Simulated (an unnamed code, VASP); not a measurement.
**One calculation of Ge, two programs**

File INCAR:

```
SYSTEM = Ge
PREC     = Accurate       ! precision mode
ENCUT    = 520            ! plane-wave cutoff, eV
EDIFF    = 1E-7           ! SCF threshold, eV
ISMEAR   = 0              ! smearing method
SIGMA    = 0.15           ! smearing width, eV
LREAL    = .False.        ! projectors in reciprocal space
LASPH    = .True.         ! aspherical terms in the spheres
NELM     = 80             ! most SCF steps
ALGO     = Normal         ! electronic algorithm
ISIF     = 2              ! what is computed and relaxed
LWAVE    = .False.        ! write WAVECAR
LCHARG   = .False.        ! write CHGCAR
GGA      = PS             ! functional
NBANDS   = 21             ! bands
```

The input KPOINTS:

```
Automatic mesh
0
Gamma
  24 24 24
  0 0 0
```

The input POSCAR:

```
Ge
1.0
   -2.4348621169      2.4348621169      1.3268291593
    2.4348621169     -2.4348621169      1.3268291593
    2.4348621169      2.4348621169     -1.3268291593
Ge
2
Direct
    0.2500000000      0.7500000000      0.5000000000
    0.5000000000      0.5000000000      0.0000000000
```

Input for the unnamed code:

```yaml
crystal:
  lattice:
    - [-2.4348621169, 2.4348621169, 1.3268291593]
    - [2.4348621169, -2.4348621169, 1.3268291593]
    - [2.4348621169, 2.4348621169, -1.3268291593]
  atoms:
    - { symbol: Ge, position: [0.25, 0.75, 0.5] }
    - { symbol: Ge, position: [0.5, 0.5, 0.0] }
basis:
  ecutwfc: 420
kpoints:
  mp_grid: { grid: [24, 24, 24] }
hamiltonian:
  xc: pbesol
scf:
  occupations: { method: gaussian, width: 0.15 }
output:
  forces: true
  stress: true
  eigenvalues: true
```

Change from the starting cell: strain -0.050 along x and y, -0.050 along z, atoms carried along.

Alike in both runs: task single point; functional PBEsol; k mesh 24 × 24 × 24; occupations gaussian, width 0.15 eV; no spin polarisation.

```csv
,VASP,unnamed code
version,VASP 6.6.1,unnamed code
potentials or method,"VASP PAW PBE potentials, release 64 (Ge_d)","scalar-relativistic, plane waves, PAW"
plane-wave cutoff (eV),520,420
valence electrons in the cell,28,28
```

```tsv
	VASP	unnamed code	unnamed code less VASP
gap on the k mesh at the Fermi level (eV)	none	none	-
pressure (GPa)	17.4	17.3	-0.05
traceless stress, the component that is largest in VASP (GPa)	0.32	0.27	-0.049
```

VASP's potentials were made for PBE, not for PBEsol. A gap of «none» marks a metal or a gap that the smearing closes. The functional is the same, so the differences come from potentials, cutoffs and numerics.

Time and hardware:

- unnamed code: 14 s of wall time on 2 threads of an Intel Xeon Platinum 8488C (Sapphire Rapids), started by `dft run input.yaml --threads 2 --pin off --max-ram 5120MiB --backend cpu --events-out ev --progress --plain --runs-dir out`.

Each time is that of a single run on a shared host, so it is rough. A run may also have computed things that aren't shown. The unnamed code was a development build.
